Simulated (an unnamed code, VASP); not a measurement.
**Cs2Mo2PbO8: VASP beside the unnamed code**

```
Cs Pb Mo O
1.0
     3.13374    1.80926    7.70375
    -3.13374    1.80926    7.70375
     0.00000   -3.61853    7.70375
Cs Pb Mo O
2 1 2 8
Direct
  0.80659 0.80659 0.80659
  0.19341 0.19341 0.19341
  0.00000 0.00000 0.00000
  0.60987 0.60987 0.60987
  0.39013 0.39013 0.39013
  0.68528 0.68528 0.68528
  0.31472 0.31472 0.31472
  0.27127 0.74271 0.74271
  0.74271 0.74271 0.27127
  0.74271 0.27127 0.74271
  0.72873 0.25729 0.25729
  0.25729 0.72873 0.25729
  0.25729 0.25729 0.72873
```

Alike in both runs: functional PBE; k mesh 6 × 6 × 6; occupations gaussian, width 0.02 eV; no spin polarisation.

The unnamed code relaxed the structure, and its values are those at the end. VASP's run is a single point on that final structure, the one shown.

```csv
,VASP,unnamed code
version,VASP 6.6.1,unnamed code
potentials or method,"VASP PAW PBE potentials, release 64 (Cs_sv, Pb_d, Mo_sv, O)","scalar-relativistic, plane waves, PAW"
plane-wave cutoff (eV),520,420
valence electrons in the cell,108,108
```

```csv
,VASP,unnamed code,unnamed code less VASP
gap on the k mesh at the Fermi level (eV),3.58,3.58,+0.006
least direct gap on the mesh (eV),3.58,3.58,+0.006
pressure (GPa),0.2,0.0,-0.23
rms of the force components (eV/Å),0.041,0.002,-0.0391
```

The functional is the same, so the differences come from potentials, cutoffs and numerics.

Spin-orbit coupling is off throughout.

Time and hardware:

- unnamed code: 22 s of wall time on 4 threads of an Intel Xeon 6975P-C (Granite Rapids), started by `dft run input.yaml --threads 4 --pin off --max-ram 10240MiB --backend cpu --events-out ev --progress --plain --runs-dir out`.

Each run was timed once on a shared host, so it is rough. The unnamed code's time covers its whole relaxation, of 4 steps. The unnamed code was a development build.
